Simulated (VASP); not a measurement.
# Sb (R-3m) in VASP: notebook

The runs below take Sb through single point, relaxation of cell and atoms, with LDA.

Everything below comes from runs of VASP 6.6.1. Logs are shortened: lines on timing, memory, paths and dates and some standing lists are left out, and cuts for length are marked.

### 1 The cell of the first run

The structure is trigonal, space group R-3m (No. 166). Conventional cell: a = 4.294 Å, b = 4.294 Å, c = 10.961 Å, α = 90.00°, β = 90.00°, γ = 120.00°. Sb (site symmetry 3m) has 6 Sb at 2.91 to 3.27 Å within 3.8 Å.

### 2 Single point, LDA

INCAR reads:

```
SYSTEM = Sb
  ALGO = Normal
  EDIFF = 1E-6
  ENCUT = 520
  GGA = CA
  ISIF = 2
  ISMEAR = 0
  LASPH = .True.
  LCHARG = .False.
  LREAL = .False.
  LWAVE = .False.
  NBANDS = 12
  NELM = 100
  PREC = Accurate
  SIGMA = 0.05
```

KPOINTS reads:

```
k-points
0
Gamma
  12 12 12
  0 0 0
```

POSCAR reads:

```
Sb
1.0
    2.1471216725      1.2396412756      3.6537189433
   -2.1471216725      1.2396412756      3.6537189433
    0.0000000000     -2.4792825512      3.6537189433
Sb
2
Direct
    0.2359089887      0.2359089887      0.2359089887
    0.7640910113      0.7640910113      0.7640910113
```

Potentials or basis: VASP PAW LDA potentials, release 64 (Sb).

The run is started by

```
> cat potpaw_LDA.64/Sb/POTCAR > POTCAR
> mpirun -np 1 vasp_std > vasp.out
```

OUTCAR:

```text
SYSTEM = Sb
   EDIFF = 1E-6
   ENCUT = 520
   GGA = CA
   ISIF = 2
   ISMEAR = 0
   LASPH = .True.
   LREAL = .False.
   NELM = 100
   PREC = Accurate

 ion  position               nearest neighbor table
   1  0.236  0.236  0.236-   2 2.91   2 2.91   2 2.91   2 3.27   2 3.27   2 3.27
   2  0.764  0.764  0.764-   1 2.91   1 2.91   1 2.91   1 3.27   1 3.27   1 3.27

  LATTYP: Found a trigonal (rhomboedric) cell.
 ALAT       =     4.4154845810
 COS(alpha) =     0.5270812186

  Lattice vectors:

 A1 = (   2.1471216725,   1.2396412756,   3.6537189433)
 A2 = (  -2.1471216725,   1.2396412756,   3.6537189433)
 A3 = (   0.0000000000,  -2.4792825512,   3.6537189433)

Analysis of symmetry for initial positions (statically):
=====================================================================
 Subroutine PRICEL returns:
 Original cell was already a primitive cell.

 Routine SETGRP: Setting up the symmetry group for a
 trigonal (rhombohedral) supercell.

 Subroutine GETGRP returns: Found 12 space group operations
 (whereof 12 operations were pure point group operations)
 out of a pool of 12 trial point group operations.

The static configuration has the point symmetry D_3d.

Analysis of symmetry for dynamics (positions and initial velocities):
=====================================================================
 Subroutine PRICEL returns:
 Original cell was already a primitive cell.

 Routine SETGRP: Setting up the symmetry group for a
 trigonal (rhombohedral) supercell.

 Subroutine GETGRP returns: Found 12 space group operations
 (whereof 12 operations were pure point group operations)
 out of a pool of 12 trial point group operations.

The dynamic configuration has the point symmetry D_3d.

 Subroutine INISYM returns: Found 12 space group operations
 (whereof 12 operations are pure point group operations),
 and found     1 'primitive' translations

----------------------------------------------------------------------------------------

                                     Primitive cell

  volume of cell :      58.3498

  direct lattice vectors                    reciprocal lattice vectors
     2.147121672  1.239641276  3.653718943     0.232869896  0.134447497  0.091231246
    -2.147121672  1.239641276  3.653718943    -0.232869896  0.134447497  0.091231246
     0.000000000 -2.479282551  3.653718943     0.000000000 -0.268894994  0.091231246

  length of vectors
     4.415484581  4.415484581  4.415484581     0.283950098  0.283950098  0.283950098

  position of ions in fractional coordinates (direct lattice)
     0.235908989  0.235908989  0.235908989
     0.764091011  0.764091011  0.764091011

  ion indices of the primitive-cell ions
   primitive index   ion index
                 1           1
                 2           2

----------------------------------------------------------------------------------------

 KPOINTS: k-points

Automatic generation of k-mesh.
 Grid dimensions read from file:
 generate k-points for:   12   12   12

 Generating k-lattice:

  Cartesian coordinates                     Fractional coordinates (reciprocal lattice)
     0.019405825  0.011203958  0.007602604     0.083333333 -0.000000000  0.000000000
    -0.019405825  0.011203958  0.007602604    -0.000000000  0.083333333  0.000000000
     0.000000000 -0.022407916  0.007602604     0.000000000  0.000000000  0.083333333

  Length of vectors
     0.023662508  0.023662508  0.023662508

  Shift w.r.t. Gamma in fractional coordinates (k-lattice)
     0.000000000  0.000000000  0.000000000

 Subroutine IBZKPT returns following result:
 ===========================================

 Found    189 irreducible k-points:

 Following reciprocal coordinates:
            Coordinates               Weight
  0.000000  0.000000  0.000000      1.000000
  0.083333 -0.000000 -0.000000      6.000000
  0.166667 -0.000000  0.000000      6.000000
  0.250000  0.000000  0.000000      6.000000
  0.333333 -0.000000  0.000000      6.000000
  0.416667  0.000000  0.000000      6.000000
[... 16 lines left out ...]
  0.500000  0.166667  0.000000     12.000000
 -0.416667  0.166667  0.000000     12.000000
 [... further k-points ...]
   k-points           NKPTS =    189   k-points in BZ     NKDIM =    189   number of bands    NBANDS=     12
   number of dos      NEDOS =    301   number of ions     NIONS =      2
   total plane-waves  NPLWV =  46656
   dimension x,y,z NGX =    36 NGY =   36 NGZ =   36
   dimension x,y,z NGXF=    72 NGYF=   72 NGZF=   72
   ions per type =               2
   NGX,Y,Z   is equivalent  to a cutoff of  13.55, 13.55, 13.55 a.u.
   NGXF,Y,Z  is equivalent  to a cutoff of  27.11, 27.11, 27.11 a.u.
 SYSTEM =  Sb
   PREC   = accura    normal or accurate (medium, high low for compatibility)
   ISTART =      0    job   : 0-new  1-cont  2-samecut
   ICHARG =      2    charge: 1-file 2-atom 10-const
   ISPIN  =      1    spin polarized calculation?
   LNONCOLLINEAR =      F non collinear calculations
   LSORBIT =      F    spin-orbit coupling
   LASPH  =      T    aspherical Exc in radial PAW
   ENCUT  =  520.0 eV  38.22 Ry    6.18 a.u.   8.21  8.21  8.21*2*pi/ulx,y,z
   NELM   =    100;   NELMIN=  2; NELMDL= -5     # of ELM steps
   EDIFF  = 0.1E-05   stopping-criterion for ELM
   LREAL  =      F    real-space projection
   EDIFFG = 0.1E-04   stopping-criterion for IOM
   NSW    =      0    number of steps for IOM
   IBRION =     -1    ionic relax: 0-MD 1-quasi-New 2-CG
   NFREE  =      0    steps in history (QN), initial steepest desc. (CG)
   ISIF   =      2    stress and relaxation
   ISYM   =      2    0-nonsym 1-usesym 2-fastsym
   POTIM  = 0.5000    time-step for ionic-motion
   TEBEG  =    0.0;   TEEND  =   0.0 temperature during run
   PSTRESS=    0.0 pullay stress
   NELECT =      10.0000    total number of electrons
   NUPDOWN=      -1.0000    fix difference up-down
   EMIN   =  10.00;   EMAX   =-10.00  energy-range for DOS
   EFERMI =   0.00;   METHOD = LEGACY
   ISMEAR =     0;   SIGMA  =   0.05  broadening in eV -4-tet -1-fermi 0-gaus
   EFERMI_NEDOS =   21; number of points for ismear=-14 and -15
   IALGO  =     38    algorithm
   IMIX   =      4    mixing-type and parameters
     AMIX     =   0.40;   BMIX     =  1.00
     AMIX_MAG =   1.60;   BMIX_MAG =  1.00
  volume/ion in A,a.u.               =      29.17       196.88
  Fermi-wavevector in a.u.,A,eV,Ry     =   0.909345  1.718412 11.250760  0.826908
  Thomas-Fermi vector in A             =   2.033378
   LORBIT       =      0    0 simple, 1 ext, 2 COOP (PROOUT), +10 PAW based schemes
   GGA     = CA    functional components
   LHFCALC =     F    Hartree Fock is set to
   AEXX    =    0.0000 exact exchange contribution
   IVDW    =     0    specifies the selected vdW correction
   LEPSILON=     F    determine dielectric tensor
   LRPA    =     F    only Hartree local field effects (RPA)
 non-spin polarized calculation
 Gauss-broadening in eV      SIGMA  =   0.05
  energy-cutoff  :      520.00
  volume of cell :       58.35
 maximum number of plane-waves:      1585
 NGX is ok and might be reduce to    36

 number of electron      10.0000000 magnetization

 Free energy of the ion-electron system (eV)
  ---------------------------------------------------
  ext. energy  EPLUGINS =         0.00000000
  ---------------------------------------------------
  free energy    TOTEN  =        -9.62855839 eV

  energy without entropy =       -9.62840811  energy(sigma->0) =       -9.62848325

 E-fermi :   7.4728     XC(G=0):  -9.8712

 val. band max:        7.4079165900   @ k =   0.2500   0.2500   0.1667
 cond. band min:       7.4759040948   @ k =   0.5000   0.5000   0.5000
 fundamental gap:      0.0679875048
 Fermi energy:         7.4728269386

 k-point     1 :       0.0000    0.0000    0.0000
  band No.  band energies     occupation
      1      -5.3833      2.00000
      2       2.8723      2.00000
      3       5.5459      2.00000
      4       5.6792      2.00000
      5       5.6792      2.00000
      6       9.8684      0.00000
      7      10.3747      0.00000
      8      10.3747      0.00000
      9      12.4759      0.00000
     10      12.4759      0.00000
     11      12.6614      0.00000
     12      14.0629      0.00000

 k-point     2 :       0.0833   -0.0000   -0.0000
  band No.  band energies     occupation
      1      -5.3048      2.00000
      2       2.4709      2.00000
      3       5.5679      2.00000
      4       5.6705      2.00000
      5       5.8823      2.00000
      6       9.7786      0.00000
      7      10.1487      0.00000
      8      10.1521      0.00000
      9      12.1839      0.00000
     10      12.5043      0.00000
     11      12.5308      0.00000
     12      14.6287      0.00000

 k-point     3 :       0.1667   -0.0000    0.0000
  band No.  band energies     occupation
      1      -5.0701      2.00000
      2       1.5672      2.00000
      3       5.5889      2.00000
      4       5.6546      2.00000
      5       6.2680      2.00000
      6       9.4126      0.00000
      7       9.5874      0.00000
      8       9.6183      0.00000
      9      12.0424      0.00000
     10      12.6231      0.00000
     11      12.8153      0.00000
     12      15.7945      0.00000
[... 286 lines left out ...]
 k-point    23 :       0.5000    0.1667    0.0000
  band No.  band energies     occupation
      1      -3.0620      2.00000
      2      -1.7260      2.00000
      3       3.9825      2.00000
      4       5.0171      2.00000
      5       5.5625      2.00000
      6       9.0185      0.00000
      7       9.3013      0.00000
      8      10.3818      0.00000
      9      13.0075      0.00000
     10      15.6511      0.00000
     11      16.4591      0.00000
     12      16.7036      0.00000

 k-point    24 :      -0.4167    0.1667    0.0000
  band No.  band energies     occupation
      1      -2.7726      2.00000
      2      -2.0768      2.00000
      3       3.7687      2.00000
      4       5.3594      2.00000
      5       5.8188      2.00000
      6       8.4892      0.00000
      7       8.9216      0.00000
      8      10.7192      0.00000
      9      14.1478      0.00000
     10      14.5563      0.00000
     11      15.1711      0.00000
     12      17.8227      0.00000

 [... further k-points ...]

------------------------ aborting loop because EDIFF is reached ----------------------------------------

  FORCE on cell =-STRESS in cart. coord.  units (eV):
  Direction    XX          YY          ZZ          XY          YZ          ZX
  --------------------------------------------------------------------------------------
  -------------------------------------------------------------------------------------
  Total        0.1201593      0.1201593      0.0932313      0.0000000      0.0000000     -0.0000000
  in kB        3.2993533      3.2993533      2.5599599      0.0000000      0.0000000     -0.0000000
  external PRESSURE =       3.0528888 kB  Pullay stress =       0.0000000 kB

 VOLUME and BASIS-vectors are now :
 -----------------------------------------------------------------------------
  energy-cutoff  :      520.00
  volume of cell :       58.35
      direct lattice vectors                 reciprocal lattice vectors
     2.147121672  1.239641276  3.653718943     0.232869896  0.134447497  0.091231246
    -2.147121672  1.239641276  3.653718943    -0.232869896  0.134447497  0.091231246
     0.000000000 -2.479282551  3.653718943     0.000000000 -0.268894994  0.091231246

 POSITION                                       TOTAL-FORCE (eV/Angst)
 -----------------------------------------------------------------------------------
      0.00000      0.00000      2.58584         0.000000      0.000000      0.061371
      0.00000      0.00000      8.37532         0.000000     -0.000000     -0.061371
 -----------------------------------------------------------------------------------
    total drift:                                0.000000      0.000000      0.000000

  FREE ENERGIE OF THE ION-ELECTRON SYSTEM (eV)
  ---------------------------------------------------
  free  energy   TOTEN  =        -9.6285583875 eV

  energy  without entropy=       -9.6284081089  energy(sigma->0) =       -9.62848325
```

It took 75 s on 1 thread of Intel Xeon Platinum 8259CL at 2.50GHz (Skylake/Cascade Lake), shared host; peak memory 0.25 GiB.

What came out:

| Quantity | Value |
| --- | --- |
| Free energy | -9.6286 eV |
| Pressure | 0.3 GPa |
| Largest force | 0.061 eV/Å |
| Band gap on the k mesh | zero (bands 5 and 6 overlap by 0.27 eV) |

Forces in eV/Å, atoms in the order of the input:
```
Sb   0.000  0.000  0.061
Sb   0.000  0.000 -0.061
```

Caveat: spin-orbit coupling is left out, which moves the levels of the heavy elements.

(Continued in part 2 of 2.)

The gap in the log of VASP goes by the Fermi energy; the results here count the filled bands.